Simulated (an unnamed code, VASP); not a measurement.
**PbO2: VASP beside the unnamed code**

Contents of INCAR:

```
  PREC = Accurate
  ENCUT = 520
  EDIFF = 1E-6
  ISMEAR = 0
  SIGMA = 0.1
  LREAL = F
  LASPH = T
  NELM = 100
  ALGO = Normal
  ISIF = 2
  LWAVE = F
  LCHARG = T
  GGA = PS
  LELF = T
  LVHAR = T
  NBANDS = 20
```

Contents of KPOINTS:

```
Automatic mesh
0
Gamma
  12 12 12
```

Contents of POSCAR:

```
PbO2
1.0
    0.0000000000      2.7019920000      2.7019920000
    2.7019920000      0.0000000000      2.7019920000
    2.7019920000      2.7019920000      0.0000000000
Pb O
1 2
Direct
    0.0000000000      0.0000000000      0.0000000000
    0.2500000000      0.2500000000      0.2500000000
    0.7083640514      0.7916359486      0.7916359486
```

Input for the unnamed code:

```yaml
crystal:
  lattice:
    - [0.0, 2.701992, 2.701992]
    - [2.701992, 0.0, 2.701992]
    - [2.701992, 2.701992, 0.0]
  atoms:
    - { symbol: Pb, position: [0.0, 0.0, 0.0] }
    - { symbol: O, position: [0.25, 0.25, 0.25] }
    - { symbol: O, position: [0.7083640514, 0.7916359486, 0.7916359486] }
basis:
  ecutwfc: 420
kpoints:
  mp_grid: { grid: [12, 12, 12] }
hamiltonian:
  xc: pbesol
scf:
  occupations: { method: gaussian, width: 0.1 }
output:
  forces: true
  stress: true
  eigenvalues: true
  populations: true
```

Change from the starting cell: one atom moved.

Alike in both runs: task single point; functional PBEsol; k mesh 12 × 12 × 12; occupations gaussian, width 0.1 eV; no spin polarisation.

|  | VASP | unnamed code |
| --- | --- | --- |
| version | VASP 6.6.1 | unnamed code |
| potentials or method | VASP PAW PBE potentials, release 64 (Pb_d, O) | scalar-relativistic, plane waves, PAW |
| plane-wave cutoff (eV) | 520 | 420 |
| valence electrons in the cell | 26 | 26 |

VASP gave:

| Quantity | Value |
| --- | --- |
| gap on the k mesh at the Fermi level (eV) | none |
| pressure (GPa) | -3.6 |
| traceless stress, the component that is largest in VASP (GPa) | 2.14 |
| rms of the force components (eV/Å) | 0.613 |

Problem. Estimate the unnamed code's values.

Solution. gap on the k mesh at the Fermi level (eV): none; pressure (GPa): -3.8; traceless stress, the component that is largest in VASP (GPa): 2.15; rms of the force components (eV/Å): 0.606.

VASP's potentials were made for PBE, not for PBEsol. Atom by atom the forces differ by 0.009 eV/Å (rms over components). A gap of «none» marks a metal or a gap that the smearing closes. With one functional, cell and mesh, what is left measures potentials, basis and numerics.

Spin-orbit coupling is off throughout.

How long it took:

- unnamed code: 23 s of wall time on 1 thread (processor not recorded), started by `dft run input.yaml --threads 1 --pin off --max-ram 1331MiB --backend cpu --events-out ev --progress --plain --runs-dir out`.

Each run was timed once on a host shared with other jobs, which can slow it. A run may also have computed things that aren't shown. The unnamed code was a development build.
